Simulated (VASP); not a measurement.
# MgS (F-43m) in VASP: notebook, part 3 of 3

VASP 6.6.1. The steps go on from the part before.

### Step 5. Elastic constants, PBEsol

This run uses another cell than the first one, of 22.74 Å³/atom, 1.250 times its volume.

INCAR

```
  PREC = Accurate
  ENCUT = 600
  EDIFF = 1E-8
  ISMEAR = -1
  SIGMA = 0.05
  LREAL = False
  LASPH = True
  NELM = 100
  ALGO = Normal
  ISIF = 3
  LWAVE = False
  LCHARG = False
  GGA = PS
  NBANDS = 11
  IBRION = 6
  NFREE = 2
  POTIM = 0.015
  NSW = 1
```

KPOINTS

```
Automatic mesh
0
Gamma
  6 6 6
```

POSCAR

```
MgS
1.0
    0.0000000000      2.8331200468      2.8331200468
    2.8331200468      0.0000000000      2.8331200468
    2.8331200468      2.8331200468      0.0000000000
S Mg
1 1
Direct
    0.2500000000      0.2500000000      0.2500000000
    0.0000000000      0.0000000000      0.0000000000
```

Potentials or basis: VASP PAW PBE potentials, release 64 (S, Mg).

Launch:

```sh
cat potpaw_PBE.64/S/POTCAR potpaw_PBE.64/Mg/POTCAR > POTCAR
mpirun -np 1 vasp_std > vasp.out
```

OUTCAR:

```text
PREC = Accurate
   ENCUT = 600
   EDIFF = 1E-8
   ISMEAR = -1
   LREAL = False
   LASPH = True
   NELM = 100
   ISIF = 3
   GGA = PS
   IBRION = 6
   NFREE = 2
   POTIM = 0.015
   NSW = 1

 ion  position               nearest neighbor table
   1  0.250  0.250  0.250-   2 2.45   2 2.45   2 2.45   2 2.45
   2  0.000  0.000  0.000-   1 2.45   1 2.45   1 2.45   1 2.45

  LATTYP: Found a face centered cubic cell.
 ALAT       =     5.6662400936

  Lattice vectors:

 A1 = (   0.0000000000,   2.8331200468,   2.8331200468)
 A2 = (   2.8331200468,   0.0000000000,   2.8331200468)
 A3 = (   2.8331200468,   2.8331200468,   0.0000000000)

Analysis of symmetry for initial positions (statically):
=====================================================================
 Subroutine PRICEL returns:
 Original cell was already a primitive cell.

 Routine SETGRP: Setting up the symmetry group for a
 face centered cubic supercell.

 Subroutine GETGRP returns: Found 24 space group operations
 (whereof 24 operations were pure point group operations)
 out of a pool of 48 trial point group operations.

The static configuration has the point symmetry T_d .

Analysis of symmetry for dynamics (positions and initial velocities):
=====================================================================
 Subroutine PRICEL returns:
 Original cell was already a primitive cell.
[... 690 lines left out ...]
  Total       -0.1422863     -0.1400784     -0.1400784      0.0000000     -0.0896961      0.0000000
  in kB       -5.0124350     -4.9346555     -4.9346555      0.0000000     -3.1597973      0.0000000
  external PRESSURE =      -4.9605820 kB  Pullay stress =       0.0000000 kB
[... 17 lines left out ...]
  FREE ENERGIE OF THE ION-ELECTRON SYSTEM (eV)
  ---------------------------------------------------
  free  energy   TOTEN  =        -8.9162507657 eV

  energy  without entropy=       -8.9162507657  energy(sigma->0) =       -8.91625077

 INTERNAL STRAIN TENSORS FROM STRAINED CELLS
 ============================================

 INTERNAL STRAIN TENSOR FOR ION    1 for displacements in x,y,z  (eV/Angst):
          X           Y           Z          XY          YZ          ZX
  --------------------------------------------------------------------------------
  x    -0.00000    -0.00000    -0.00000     0.00000    -5.98151    -0.00000
  y     0.00000    -0.00000    -0.00000     0.00000     0.00000    -5.98123
  z    -0.00000    -0.00000     0.00000    -5.98146     0.00000    -0.00000

 INTERNAL STRAIN TENSORS FROM DISPLACED ATOMS
 ============================================

 INTERNAL STRAIN TENSOR FOR ION    1 for displacements in x,y,z  (eV/Angst):
          X           Y           Z          XY          YZ          ZX
  --------------------------------------------------------------------------------
  x    -0.00000    -0.00000    -0.00000     0.00000    -5.97839     0.00000
  y     0.00000     0.00000     0.00000     0.00000     0.00000    -5.97839
  z    -0.00000    -0.00000    -0.00000    -5.97839     0.00000     0.00000

 INTERNAL STRAIN TENSOR FOR ION    2 for displacements in x,y,z  (eV/Angst):
          X           Y           Z          XY          YZ          ZX
  --------------------------------------------------------------------------------
  x     0.00000    -0.00000    -0.00000     0.00000     5.97935     0.00000
  y     0.00000    -0.00000     0.00000     0.00000     0.00000     5.97935
  z    -0.00000    -0.00000     0.00000     5.97935     0.00000     0.00000

 Eigenvectors and eigenvalues of the dynamical matrix
 ----------------------------------------------------

   1 f  =    9.857121 THz    61.934118 2PiTHz  328.798168 cm-1    40.765759 meV
             X         Y         Z           dx          dy          dz
      1.416560  1.416560  1.416560     0.161071   -0.636623   -0.000000
      0.000000  0.000000  0.000000    -0.184981    0.731129   -0.000000
[... 21 lines left out ...]
   6 f/i=    0.000705 THz     0.004431 2PiTHz    0.023521 cm-1     0.002916 meV
             X         Y         Z           dx          dy          dz
      1.416560  1.416560  1.416560     0.002876   -0.095389   -0.748105
      0.000000  0.000000  0.000000     0.002504   -0.083059   -0.651404

--------------------------------------------------------------------------------------------------------

 ELASTIC MODULI CONTR FROM IONIC RELAXATION (kBar)
 Direction    XX          YY          ZZ          XY          YZ          ZX
 --------------------------------------------------------------------------------
 XX          -0.0000     -0.0000     -0.0000     -0.0000     -0.0000      0.0000
 YY          -0.0000     -0.0000     -0.0000     -0.0000     -0.0000      0.0000
 ZZ          -0.0000     -0.0000     -0.0000     -0.0000     -0.0000      0.0000
 XY          -0.0000     -0.0000     -0.0000   -229.1037      0.0000      0.0000
 YZ          -0.0000     -0.0000     -0.0000      0.0000   -229.1037      0.0000
 ZX           0.0000      0.0000      0.0000      0.0000      0.0000   -229.1037
 --------------------------------------------------------------------------------

 TOTAL ELASTIC MODULI (kBar)
 Direction    XX          YY          ZZ          XY          YZ          ZX
 --------------------------------------------------------------------------------
 XX         702.2969    501.9709    501.9709     -0.0000     -0.0000      0.0000
 YY         501.9709    702.2969    501.9709     -0.0000     -0.0000      0.0000
 ZZ         501.9709    501.9709    702.2969     -0.0000     -0.0000      0.0000
 XY          -0.0000     -0.0000     -0.0000    283.0675      0.0000      0.0000
 YZ          -0.0000     -0.0000     -0.0000      0.0000    283.0675      0.0000
 ZX           0.0000      0.0000      0.0000      0.0000      0.0000    283.0675
 --------------------------------------------------------------------------------
```

It took 3.8 min on 1 thread of Intel Xeon Platinum 8259CL at 2.50GHz (Skylake/Cascade Lake), shared host; peak memory 0.23 GiB.

Results:

```yaml
Elastic_constants_C11_C12_C44: 70, 50, 28 GPa
Voigt_bulk_modulus: 56 GPa
Highest_phonon_frequency_at_Γ_LO-TO_splitting_left_out: 329 cm⁻¹
```

Phonon frequencies in cm⁻¹ (negative: imaginary):
```
              q point        frequencies
(0.000, 0.000, 0.000)  0 0 0 329 329 329
```

Elastic tensor in Voigt notation (GPa, in the Cartesian axes of the cell as first typed):
```
70 50 50  0  0  0
50 70 50  0  0  0
50 50 70  0  0  0
 0  0  0 28  0  0
 0  0  0  0 28  0
 0  0  0  0  0 28
```

Clamped-ion elastic tensor (GPa):
```
70 50 50  0  0  0
50 70 50  0  0  0
50 50 70  0  0  0
 0  0  0 51  0  0
 0  0  0  0 51  0
 0  0  0  0  0 51
```

On the elastic constants: the cell is under a tension of 0.50 GPa (a pressure of −0.50 GPa), the mean of the first three numbers on OUTCAR's first "in kB" line. That line isn't among those quoted here. VASP's IBRION = 6 tables leave the pressure out of the nine constants of the upper-left block (C11, C12, …, C33). This is a convention, and it matters only for a stressed cell: the moduli and the test of stability need the slopes of stress against strain, which include it. So 0.50 GPa was taken from those nine, and the others, such as C44, are unchanged. The table in the OUTCAR excerpt is as VASP printed it.

Caveat: the PAW data sets were made with another functional, which shifts forces and pressure a little.

### Step 6. Summary

| task | level | cell | k mesh | cutoff (eV) | smearing | ions in elastic constants | gap on the mesh (eV) |
| --- | --- | --- | --- | --- | --- | --- | --- |
| electric field gradients | BLYP+D4 | a = 3.719 Å, angles 60.0°, 2 atoms | 8 × 8 × 8 | 520 | gaussian 0.01 eV | - | 3.85 |
| vibrations by perturbation theory | PBEsol | a = 4.007 Å, angles 60.0°, 2 atoms | 8 × 8 × 8 | 520 | fermi-dirac 0.05 eV | - | - |
| dielectric tensor | PBEsol | a = 4.007 Å, angles 60.0°, 2 atoms | 8 × 8 × 8 | 520 | gaussian 0.01 eV | - | 3.29 |
| elastic constants | PBEsol | a = 4.007 Å, angles 60.0°, 2 atoms | 6 × 6 × 6 | 600 | fermi-dirac 0.05 eV | relaxed | - |

Alike in all rows: potentials or basis VASP PAW PBE potentials, release 64 (S, Mg); no spin polarisation.

Caveats: the PAW data sets were made with another functional, which shifts forces and pressure a little.

Total energies depend on the potentials used, so only differences within one code and one set of settings carry meaning.
